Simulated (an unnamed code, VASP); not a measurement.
# C: VASP beside the unnamed code

```
C
1.0
     2.57676    0.00000    0.00000
    -1.28838    2.23154    0.00000
     0.00000    0.00000    7.63927
C
8
Direct
  0.00000 0.00000 0.08563
  0.00000 0.00000 0.58563
  0.00000 0.00000 0.41437
  0.00000 0.00000 0.91437
  0.33333 0.66667 0.16122
  0.66667 0.33333 0.66122
  0.33333 0.66667 0.33878
  0.66667 0.33333 0.83878
```

Change from the starting cell: mode 21 frozen in at -0.060 Å, strain +e along z and -e/2 along x and y -0.0700.

Alike in both runs: task single point; functional LDA; k mesh 12 × 12 × 4; occupations gaussian, width 0.05 eV; no spin polarisation.

|  | VASP | unnamed code |
| --- | --- | --- |
| version | VASP 6.6.1 | unnamed code |
| potentials or method | VASP PAW LDA potentials, release 64 (C) | scalar-relativistic, plane waves, PAW |
| plane-wave cutoff (eV) | 520 | 520 |
| valence electrons in the cell | 32 | 32 |

```csv
,VASP,unnamed code,unnamed code less VASP
gap on the k mesh at the Fermi level (eV),2.16,2.16,+0.002
least direct gap on the mesh (eV),2.16,2.16,+0.002
pressure (GPa),27.3,25.8,-1.55
"traceless stress, the component that is largest in VASP (GPa)",133.43,132.83,-0.600
rms of the force components (eV/Å),4.366,4.347,-0.0193
```

The unnamed code warns that its potentials were made for another functional, while VASP's fit it. LDA's correlation is that of Perdew and Zunger in VASP and of Perdew and Wang (1992) in the unnamed code. Atom by atom the forces differ by 0.020 eV/Å (rms over components).

Cost of the runs:

- unnamed code: 4.7 s of wall time on 2 threads of an Arm Neoverse N1, started by `dft run input.yaml --threads 2 --pin off --max-ram 4096MiB --backend cpu --events-out ev --progress --plain --runs-dir out`.

Each run was timed once on a host shared with other jobs, which can slow it. A run may also have computed things that aren't shown. The unnamed code was a development build.
